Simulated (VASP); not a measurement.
# ZrS (I4mm) in VASP: notebook

The runs below take ZrS through single point, with r2SCAN.

Program: VASP 6.6.1. These are calculated values, not measurements. Logs are shortened: lines on timing, memory, paths and dates and some standing lists are left out, and cuts for length are marked.

## Step 1: The cell of the first run

Symmetry: I4mm, No. 107, tetragonal system. The conventional cell has a = 3.712 Å, b = 3.712 Å, c = 5.250 Å, α = 90.00°, β = 90.00°, γ = 90.00°. Zr (site symmetry 4mm) has 6 S at 2.25 to 3.00 Å within 3.0 Å. Within 3.0 Å of S (site symmetry 4mm) lie 6 Zr at 2.25 to 3.00 Å.

## Step 2: Single point, r2SCAN (all Zr atoms moved +0.375 Å, as atom 1 along Cartesian [1 0 0])

The input, POSCAR:

```
ZrS
1.0
    0.0000000000      2.6250000000      2.6250000000
    2.6250000000      0.0000000000      2.6250000000
    2.6250000000      2.6250000000      0.0000000000
Zr S
1 1
Direct
   -0.0714285714      0.0714285714      0.0714285714
    0.5000000000      0.5000000000      0.5000000000
```

The input, INCAR.step1:

```
SYSTEM = ZrS
  PREC = Accurate
  ENCUT = 520
  ISMEAR = 0
  SIGMA = 0.15
  LREAL = .False.
  LASPH = .True.
  NELM = 60
  NBANDS = 16
  GGA = PE
  ALGO = Normal
  EDIFF = 1E-4
  LWAVE = .True.
  LCHARG = .False.
```

The input, INCAR.step2:

```
SYSTEM = ZrS
  PREC = Accurate
  ENCUT = 520
  EDIFF = 1E-6
  ISMEAR = 0
  SIGMA = 0.15
  LREAL = .False.
  LASPH = .True.
  NELM = 60
  ALGO = Normal
  ISIF = 2
  LWAVE = .False.
  LCHARG = .False.
  METAGGA = R2SCAN
  LMIXTAU = .True.
  NBANDS = 16
  ISTART = 1
```

The input, KPOINTS:

```
Automatic mesh
0
Gamma
  16 16 16
  0 0 0
```

Potentials or basis: VASP PAW PBE potentials, release 64 (Zr_sv, S).

Launch:

```sh
cat potpaw_PBE.64/Zr_sv/POTCAR potpaw_PBE.64/S/POTCAR > POTCAR
cp INCAR.step1 INCAR
mpirun -np 1 vasp_std > vasp.out
cp INCAR.step2 INCAR
mpirun -np 1 vasp_std > vasp.out
```

OUTCAR:

```text
SYSTEM = ZrS
   PREC = Accurate
   ENCUT = 520
   EDIFF = 1E-6
   ISMEAR = 0
   LREAL = .False.
   LASPH = .True.
   NELM = 60
   ISIF = 2
   METAGGA = R2SCAN
   ISTART = 1

 ion  position               nearest neighbor table
   1  0.929  0.071  0.071-   2 2.25   2 2.65   2 2.65   2 2.65   2 2.65   2 3.00
   2  0.500  0.500  0.500-   1 2.25   1 2.65   1 2.65   1 2.65   1 2.65   1 3.00

  LATTYP: Found a face centered cubic cell.
 ALAT       =     5.2500000000

  Lattice vectors:

 A1 = (   0.0000000000,   2.6250000000,   2.6250000000)
 A2 = (   2.6250000000,   0.0000000000,   2.6250000000)
 A3 = (   2.6250000000,   2.6250000000,   0.0000000000)

Analysis of symmetry for initial positions (statically):
=====================================================================
 Subroutine PRICEL returns:
 Original cell was already a primitive cell.

 Routine SETGRP: Setting up the symmetry group for a
 face centered cubic supercell.

 Subroutine GETGRP returns: Found  8 space group operations
 (whereof  8 operations were pure point group operations)
 out of a pool of 48 trial point group operations.

The static configuration has the point symmetry C_4v.

Analysis of symmetry for dynamics (positions and initial velocities):
=====================================================================
 Subroutine PRICEL returns:
 Original cell was already a primitive cell.

 Routine SETGRP: Setting up the symmetry group for a
 face centered cubic supercell.

 Subroutine GETGRP returns: Found  8 space group operations
 (whereof  8 operations were pure point group operations)
 out of a pool of 48 trial point group operations.

The dynamic configuration has the point symmetry C_4v.

 Subroutine INISYM returns: Found  8 space group operations
 (whereof  8 operations are pure point group operations),
 and found     1 'primitive' translations

----------------------------------------------------------------------------------------

                                     Primitive cell

  volume of cell :      36.1758

  direct lattice vectors                    reciprocal lattice vectors
     0.000000000  2.625000000  2.625000000    -0.190476190  0.190476190  0.190476190
     2.625000000  0.000000000  2.625000000     0.190476190 -0.190476190  0.190476190
     2.625000000  2.625000000  0.000000000     0.190476190  0.190476190 -0.190476190

  length of vectors
     3.712310601  3.712310601  3.712310601     0.329914440  0.329914440  0.329914440

  position of ions in fractional coordinates (direct lattice)
     0.928571429  0.071428571  0.071428571
     0.500000000  0.500000000  0.500000000

  ion indices of the primitive-cell ions
   primitive index   ion index
                 1           1
                 2           2

----------------------------------------------------------------------------------------

 KPOINTS: Automatic mesh

Automatic generation of k-mesh.
 Grid dimensions read from file:
 generate k-points for:   16   16   16

 Generating k-lattice:

  Cartesian coordinates                     Fractional coordinates (reciprocal lattice)
    -0.011904762  0.011904762  0.011904762     0.062500000  0.000000000  0.000000000
     0.011904762 -0.011904762  0.011904762     0.000000000  0.062500000  0.000000000
     0.011904762  0.011904762 -0.011904762     0.000000000  0.000000000  0.062500000

  Length of vectors
     0.020619652  0.020619652  0.020619652

  Shift w.r.t. Gamma in fractional coordinates (k-lattice)
     0.000000000  0.000000000  0.000000000

 Subroutine IBZKPT returns following result:
 ===========================================

 Found    349 irreducible k-points:

 Following reciprocal coordinates:
            Coordinates               Weight
  0.000000  0.000000  0.000000      1.000000
  0.062500  0.000000  0.000000      8.000000
  0.125000  0.000000  0.000000      8.000000
  0.187500  0.000000  0.000000      8.000000
  0.250000  0.000000  0.000000      8.000000
  0.312500  0.000000  0.000000      8.000000
[... 16 lines left out ...]
  0.000000  0.437500  0.062500      8.000000
  0.500000  0.062500  0.000000     16.000000
 [... further k-points ...]
   k-points           NKPTS =    349   k-points in BZ     NKDIM =    349   number of bands    NBANDS=     16
   number of dos      NEDOS =    301   number of ions     NIONS =      2
   total plane-waves  NPLWV =  21952
   dimension x,y,z NGX =    28 NGY =   28 NGZ =   28
   dimension x,y,z NGXF=    56 NGYF=   56 NGZF=   56
   ions per type =               1   1
   NGX,Y,Z   is equivalent  to a cutoff of  12.54, 12.54, 12.54 a.u.
   NGXF,Y,Z  is equivalent  to a cutoff of  25.08, 25.08, 25.08 a.u.
 SYSTEM =  ZrS
   PREC   = accura    normal or accurate (medium, high low for compatibility)
   ISTART =      1    job   : 0-new  1-cont  2-samecut
   ICHARG =      0    charge: 1-file 2-atom 10-const
   ISPIN  =      1    spin polarized calculation?
   LNONCOLLINEAR =      F non collinear calculations
   LSORBIT =      F    spin-orbit coupling
   LASPH  =      T    aspherical Exc in radial PAW
   ENCUT  =  520.0 eV  38.22 Ry    6.18 a.u.   6.90  6.90  6.90*2*pi/ulx,y,z
   NELM   =     60;   NELMIN=  2; NELMDL=  0     # of ELM steps
   EDIFF  = 0.1E-05   stopping-criterion for ELM
   LREAL  =      F    real-space projection
   EDIFFG = 0.1E-04   stopping-criterion for IOM
   NSW    =      0    number of steps for IOM
   IBRION =     -1    ionic relax: 0-MD 1-quasi-New 2-CG
   NFREE  =      0    steps in history (QN), initial steepest desc. (CG)
   ISIF   =      2    stress and relaxation
   ISYM   =      2    0-nonsym 1-usesym 2-fastsym
   POTIM  = 0.5000    time-step for ionic-motion
   TEBEG  =    0.0;   TEEND  =   0.0 temperature during run
   PSTRESS=    0.0 pullay stress
   NELECT =      18.0000    total number of electrons
   NUPDOWN=      -1.0000    fix difference up-down
   EMIN   =  10.00;   EMAX   =-10.00  energy-range for DOS
   EFERMI =   0.00;   METHOD = LEGACY
   ISMEAR =     0;   SIGMA  =   0.15  broadening in eV -4-tet -1-fermi 0-gaus
   EFERMI_NEDOS =   21; number of points for ismear=-14 and -15
   IALGO  =     38    algorithm
   IMIX   =      4    mixing-type and parameters
     AMIX     =   0.40;   BMIX     =  1.00
     AMIX_MAG =   1.60;   BMIX_MAG =  1.00
  volume/ion in A,a.u.               =      18.09       122.06
  Fermi-wavevector in a.u.,A,eV,Ry     =   1.297258  2.451462 22.896950  1.682878
  Thomas-Fermi vector in A             =   2.428662
   LORBIT       =      0    0 simple, 1 ext, 2 COOP (PROOUT), +10 PAW based schemes
   METAGGA = R2SCAN    functional components
   LHFCALC =     F    Hartree Fock is set to
   AEXX    =    0.0000 exact exchange contribution
   IVDW    =     0    specifies the selected vdW correction
   LEPSILON=     F    determine dielectric tensor
   LRPA    =     F    only Hartree local field effects (RPA)
 non-spin polarized calculation
 Gauss-broadening in eV      SIGMA  =   0.15
  energy-cutoff  :      520.00
  volume of cell :       36.18
 maximum number of plane-waves:       992
   NGX = 13   NGY = 13   NGZ = 13

 number of electron      18.0000000 magnetization

 Free energy of the ion-electron system (eV)
  ---------------------------------------------------
  ext. energy  EPLUGINS =         0.00000000
  ---------------------------------------------------
  free energy    TOTEN  =       -33.37397904 eV

  energy without entropy =      -33.36048355  energy(sigma->0) =      -33.36723129

 E-fermi :  10.7375     XC(G=0): -11.9308

 val. band max:       10.7326096216   @ k =   0.1875   0.1250   0.0625
 cond. band min:      10.7439716180   @ k =  -0.3750   0.2500   0.0000
 fundamental gap:      0.0113619964
 Fermi energy:        10.7374744666

 k-point     1 :       0.0000    0.0000    0.0000
  band No.  band energies     occupation
      1     -40.8284      2.00000
      2     -18.2905      2.00000
      3     -18.1032      2.00000
      4     -18.1032      2.00000
      5      -5.8486      2.00000
      6       5.9998      2.00000
[... 8 lines left out ...]
     15      17.7641      0.00000
     16      23.3236      0.00000

 k-point     2 :       0.0625    0.0000    0.0000
  band No.  band energies     occupation
      1     -40.8273      2.00000
      2     -18.2974      2.00000
      3     -18.1125      2.00000
      4     -18.1045      2.00000
      5      -5.7987      2.00000
      6       5.6796      2.00000
[... 8 lines left out ...]
     15      17.9283      0.00000
     16      22.9074      0.00000

 k-point     3 :       0.1250    0.0000    0.0000
  band No.  band energies     occupation
      1     -40.8242      2.00000
      2     -18.3197      2.00000
      3     -18.1362      2.00000
      4     -18.1085      2.00000
      5      -5.6544      2.00000
      6       5.1658      2.00000
[... 8 lines left out ...]
     15      18.3554      0.00000
     16      22.0048      0.00000

 k-point     4 :       0.1875    0.0000    0.0000
  band No.  band energies     occupation
      1     -40.8196      2.00000
      2     -18.3600      2.00000
      3     -18.1638      2.00000
      4     -18.1143      2.00000
      5      -5.4319      2.00000
      6       4.5697      2.00000
[... 8 lines left out ...]
     15      18.8050      0.00000
     16      21.0953      0.00000
[... 324 lines left out ...]
 k-point    22 :       0.4375    0.0625    0.0000
  band No.  band energies     occupation
      1     -40.8012      2.00000
      2     -18.5488      2.00000
      3     -18.2273      2.00000
      4     -18.1416      2.00000
      5      -4.4799      2.00000
      6       2.7049      2.00000
[... 8 lines left out ...]
     15      18.1614      0.00000
     16      18.7707      0.00000

 k-point    23 :       0.0000    0.4375    0.0625
  band No.  band energies     occupation
      1     -40.8011      2.00000
      2     -18.5599      2.00000
      3     -18.2180      2.00000
      4     -18.1425      2.00000
      5      -4.4730      2.00000
      6       2.7221      2.00000
[... 8 lines left out ...]
     15      18.4079      0.00000
     16      18.5450      0.00000

 k-point    24 :       0.5000    0.0625    0.0000
  band No.  band energies     occupation
      1     -40.7994      2.00000
      2     -18.5715      2.00000
      3     -18.2277      2.00000
      4     -18.1452      2.00000
      5      -4.3714      2.00000
      6       2.5322      2.00000
[... 8 lines left out ...]
     15      17.9208      0.00000
     16      19.0999      0.00000

 [... further k-points ...]

------------------------ aborting loop because EDIFF is reached ----------------------------------------

  FORCE on cell =-STRESS in cart. coord.  units (eV):
  Direction    XX          YY          ZZ          XY          YZ          ZX
  --------------------------------------------------------------------------------------
  -------------------------------------------------------------------------------------
  Total        6.5816827     -0.8982729     -0.8982729     -0.0000000     -0.0000000      0.0000000
  in kB      291.4939890    -39.7833159    -39.7833159     -0.0000000     -0.0000000      0.0000000
  external PRESSURE =      70.6424524 kB  Pullay stress =       0.0000000 kB

 VOLUME and BASIS-vectors are now :
 -----------------------------------------------------------------------------
  energy-cutoff  :      520.00
  volume of cell :       36.18
      direct lattice vectors                 reciprocal lattice vectors
     0.000000000  2.625000000  2.625000000    -0.190476190  0.190476190  0.190476190
     2.625000000  0.000000000  2.625000000     0.190476190 -0.190476190  0.190476190
     2.625000000  2.625000000  0.000000000     0.190476190  0.190476190 -0.190476190

 POSITION                                       TOTAL-FORCE (eV/Angst)
 -----------------------------------------------------------------------------------
      0.37500      2.62500      2.62500        -3.736058      0.000000      0.000000
      2.62500      2.62500      2.62500         3.736058      0.000000      0.000000
 -----------------------------------------------------------------------------------
    total drift:                                0.000404     -0.000000     -0.000000

  FREE ENERGIE OF THE ION-ELECTRON SYSTEM (eV)
  ---------------------------------------------------
  free  energy   TOTEN  =       -33.3739790379 eV

  energy  without entropy=      -33.3604835472  energy(sigma->0) =      -33.36723129
```

Run time: 11 min. Hardware: 1 thread of Intel Xeon 6975P-C (Granite Rapids), shared host; peak memory 0.32 GiB.

Results:

- Free energy: -33.3740 eV
- Pressure: 7.1 GPa
- Largest force: 3.736 eV/Å
- Band gap on the k mesh: zero (bands 9 and 10 overlap by 2.03 eV)

Forces on the atoms (eV/Å):
```
Zr  -3.736  0.000  0.000
S    3.736  0.000  0.000
```

Caveat: the cell differs from its parent crystal (all Zr atoms moved +0.375 Å, as atom 1 along Cartesian [1 0 0]); the stress differs along the axes, from -4 to 29 GPa; the PAW data sets were made with another functional, which shifts forces and pressure a little.

## Step 3: Single point, r2SCAN (all Zr atoms moved -0.250 Å, as atom 1 along Cartesian [1 0 0])

Changes to POSCAR since step 2:

```diff
@@ -8,3 +8,3 @@
 Direct
-   -0.0714285714      0.0714285714      0.0714285714
+    0.0476190476     -0.0476190476     -0.0476190476
     0.5000000000      0.5000000000      0.5000000000
```

The input, INCAR.step1:

```
SYSTEM = ZrS
ALGO     = Normal         ! electronic algorithm
EDIFF    = 1E-4           ! SCF threshold, eV
ENCUT    = 520            ! plane-wave cutoff, eV
GGA      = PE             ! functional
ISMEAR   = 0              ! smearing method
LASPH    = .TRUE.         ! aspherical terms in the spheres
LCHARG   = .FALSE.        ! write CHGCAR
LREAL    = .FALSE.        ! projectors in reciprocal space
LWAVE    = .TRUE.         ! write WAVECAR
NBANDS   = 16             ! bands
NELM     = 100            ! most SCF steps
PREC     = Accurate       ! precision mode
SIGMA    = 0.15           ! smearing width, eV
```

The input, INCAR.step2:

```
SYSTEM = ZrS
ALGO     = Normal         ! electronic algorithm
EDIFF    = 1E-6           ! SCF threshold, eV
ENCUT    = 520            ! plane-wave cutoff, eV
ISIF     = 2              ! what is computed and relaxed
ISMEAR   = 0              ! smearing method
ISTART   = 1            
LASPH    = .TRUE.         ! aspherical terms in the spheres
LCHARG   = .FALSE.        ! write CHGCAR
LMIXTAU  = .TRUE.       
LREAL    = .FALSE.        ! projectors in reciprocal space
LWAVE    = .FALSE.        ! write WAVECAR
METAGGA  = R2SCAN         ! meta-GGA
NBANDS   = 16             ! bands
NELM     = 100            ! most SCF steps
PREC     = Accurate       ! precision mode
SIGMA    = 0.15           ! smearing width, eV
```

The input, KPOINTS:

```
k-points
0
G
  16 16 16
  0 0 0
```

Potentials or basis: VASP PAW PBE potentials, release 64 (Zr_sv, S).

Launch:

```sh
cat potpaw_PBE.64/Zr_sv/POTCAR potpaw_PBE.64/S/POTCAR > POTCAR
cp INCAR.step1 INCAR
mpirun -np 1 vasp_std > vasp.out
cp INCAR.step2 INCAR
mpirun -np 1 vasp_std > vasp.out
```

Wall time 11 min (1 thread of Intel Xeon 6975P-C (Granite Rapids), shared host); peak memory 0.32 GiB.

The run converged. Its results:

* Free energy: -33.7060 eV
* Pressure: 1.8 GPa
* Largest force: 1.782 eV/Å
* Band gap on the k mesh: zero (bands 9 and 10 overlap by 2.38 eV)

Forces in eV/Å, atoms in the order of the input:
```
Zr   1.782  0.000  0.000
S   -1.782  0.000  0.000
```

Stress tensor (GPa, compression positive):
```
11.42  0.00  0.00
 0.00 -3.03  0.00
 0.00  0.00 -3.03
```

Levels at points of the mesh, in eV from the Fermi level:
| k point | band 6 | band 7 | band 8 | band 9 | band 10 | band 11 | band 12 | band 13 |
| --- | --- | --- | --- | --- | --- | --- | --- | --- |
| (0.00, 0.00, 0.00) | -4.42 | -4.32 | -4.32 | -1.25 | -0.83 | -0.83 | -0.52 | 0.21 |
| (0.50, 0.00, 0.00) | -8.39 | -6.32 | -6.29 | 1.25 | 1.53 | 1.75 | 2.22 | 4.85 |
| (0.50, 0.50, 0.00) | -6.70 | -5.54 | -4.94 | -2.68 | 0.86 | 2.46 | 2.51 | 3.25 |
| (0.00, 0.50, 0.50) | -6.55 | -4.88 | -4.88 | -3.43 | 0.76 | 2.41 | 2.42 | 2.42 |

Caveat: the cell differs from its parent crystal (all Zr atoms moved -0.250 Å, as atom 1 along Cartesian [1 0 0]); the stress differs along the axes, from -3 to 11 GPa; the PAW data sets were made with another functional, which shifts forces and pressure a little.
